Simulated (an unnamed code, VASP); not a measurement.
MoS2 in VASP and in the unnamed code

File INCAR:

```
ALGO = Normal
EDIFF = 1E-8
ENCUT = 400
GGA = PE
GGA_COMPAT = False
ISIF = 2
ISMEAR = -1
ISPIN = 2
LASPH = True
LCHARG = False
LEFG = True
LMAXMIX = 4
LORBIT = 11
LREAL = False
LWAVE = False
MAGMOM = 2 2 0 0 0 0
NBANDS = 39
NELM = 200
PREC = Accurate
SIGMA = 0.02
```

File KPOINTS:

```
k-points
0
Gamma
  16 16 4
```

File POSCAR:

```
MoS2
1.0
    3.1400000000      0.0000000000      0.0000000000
   -1.5700000000      2.7193197679      0.0000000000
    0.0000000000      0.0000000000     12.5300000000
Mo S
2 4
Direct
    0.3333333333      0.6666666667      0.2500000000
    0.6666666667      0.3333333333      0.7500000000
    0.3333333333      0.6666666667      0.6250000000
    0.6666666667      0.3333333333      0.1250000000
    0.3333333333      0.6666666667      0.8750000000
    0.6666666667      0.3333333333      0.3750000000
```

Input for the unnamed code:

```yaml
crystal:
  lattice:
    - [3.14, 0.0, 0.0]
    - [-1.57, 2.7193197679, 0.0]
    - [0.0, 0.0, 12.53]
  atoms:
    - { symbol: Mo, position: [0.3333333333, 0.6666666667, 0.25], spin: 2.0 }
    - { symbol: Mo, position: [0.6666666667, 0.3333333333, 0.75], spin: 2.0 }
    - { symbol: S, position: [0.3333333333, 0.6666666667, 0.625] }
    - { symbol: S, position: [0.6666666667, 0.3333333333, 0.125] }
    - { symbol: S, position: [0.3333333333, 0.6666666667, 0.875] }
    - { symbol: S, position: [0.6666666667, 0.3333333333, 0.375] }
magnetization:
  spin_polarized: true
kpoints:
  mp_grid: { grid: [16, 16, 4] }
scf:
  occupations: { method: fermi_dirac, width: 0.02 }
hamiltonian:
  xc: pbe
  pseudopotentials: { kind: paw }
output:
  forces: true
  stress: true
  populations: true
  efg:
    quadrupole_moments_barn: { Mo: -0.022, S: -0.0694 }
    contact_densities: true
```

Alike in both runs: task electric field gradients; functional PBE; k mesh 16 × 16 × 4; occupations fermi-dirac, width 0.02 eV; collinear spin.

|  | VASP | unnamed code |
| --- | --- | --- |
| version | VASP 6.6.1 | unnamed code |
| potentials or method | VASP PAW PBE potentials, release 64 (Mo_sv, S) | plane-wave PAW, scalar-relativistic |
| plane-wave cutoff (eV) | 400 | 420 |
| valence electrons in the cell | 52 | 52 |

The unnamed code gave:

- gap on the k mesh at the Fermi level (eV): 1.00
- pressure (GPa): 4.4
- traceless stress, the component that is largest in VASP (GPa): -0.97
- rms of the force components (eV/Å): 0.062
- net moment per atom (μB): 0.00
- size of Vzz on the site where it differs most (V/Å²): 73.3

Question: What did VASP give for the same quantities?

Answer: gap on the k mesh at the Fermi level (eV): 1.01; pressure (GPa): 4.0; traceless stress, the component that is largest in VASP (GPa): -1.01; rms of the force components (eV/Å): 0.057; net moment per atom (μB): 0.00; size of Vzz on the site where it differs most (V/Å²): 77.2.

Atom by atom the forces differ by 0.005 eV/Å (rms over components). The unnamed code's warnings: seeded moment not kept.

Time and hardware:

|  | VASP | unnamed code |
| --- | --- | --- |
| wall time | not given | 16 s |
| run on | 1 core | 1 thread |
| processor | AMD EPYC 9R45 (Zen 5) | AMD EPYC 9R45 (Zen 5) |
| launch command | `mpirun -np 1 vasp_std > vasp.out` | `dft run input.yaml --threads 1 --pin off --max-ram 3072MiB --backend cpu --events-out ev --progress --plain --runs-dir out` |

Each run was timed once on a shared host, so it is rough. A time includes anything else that the run computed. The unnamed code was a development build. These times show the scale of the cost.
